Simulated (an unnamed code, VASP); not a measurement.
# Si2MoN4 in VASP and in the unnamed code

```
CELL_PARAMETERS angstrom
2.90956 0.00000 0.00000
-1.45478 2.51975 0.00000
0.00000 0.00000 37.80000
ATOMIC_POSITIONS crystal
N 0.33333 0.66667 0.18513
N 0.66667 0.33333 0.24481
N 0.66667 0.33333 0.31075
N 0.33333 0.66667 0.37043
Si 0.66667 0.33333 0.19857
Si 0.66667 0.33333 0.35699
Mo 0.00000 0.00000 0.27778
```

Alike in both runs: functional PBE; k mesh 18 × 18 × 1; occupations gaussian, width 0.03 eV; no spin polarisation.

The unnamed code relaxed the structure, and its values are those at the end. VASP's run is a single point on that final structure, the one shown.

|  | VASP | unnamed code |
| --- | --- | --- |
| version | VASP 6.6.1 | unnamed code |
| potentials or method | VASP PAW PBE potentials, release 64 (N, Si, Mo_sv) | scalar-relativistic, plane waves, PAW |
| plane-wave cutoff (eV) | 520 | 420 |
| valence electrons in the cell | 42 | 42 |

The unnamed code gave:

* gap on the k mesh at the Fermi level (eV): 1.73
* least direct gap on the mesh (eV): 2.05
* rms of the force components (eV/Å): 0.000

Problem. Which values does VASP return?

Solution. gap on the k mesh at the Fermi level (eV): 1.73; least direct gap on the mesh (eV): 2.05; rms of the force components (eV/Å): 0.013.

The functional is the same, so the differences come from potentials, cutoffs and numerics. The unnamed code's warnings: slab cell height set, structure snapped to symmetry, xc potential rough in thin density.

Run times:

- unnamed code: 104 s of wall time on 2 threads of an Intel Xeon Platinum 8375C (Ice Lake), started by `dft run input.yaml --threads 2 --pin off --max-ram 5120MiB --backend cpu --events-out ev --progress --plain --runs-dir out`.

Each time is that of a single run on a host shared with other jobs, which can slow it. The unnamed code's time covers its whole relaxation, of 6 steps. The unnamed code was a development build.
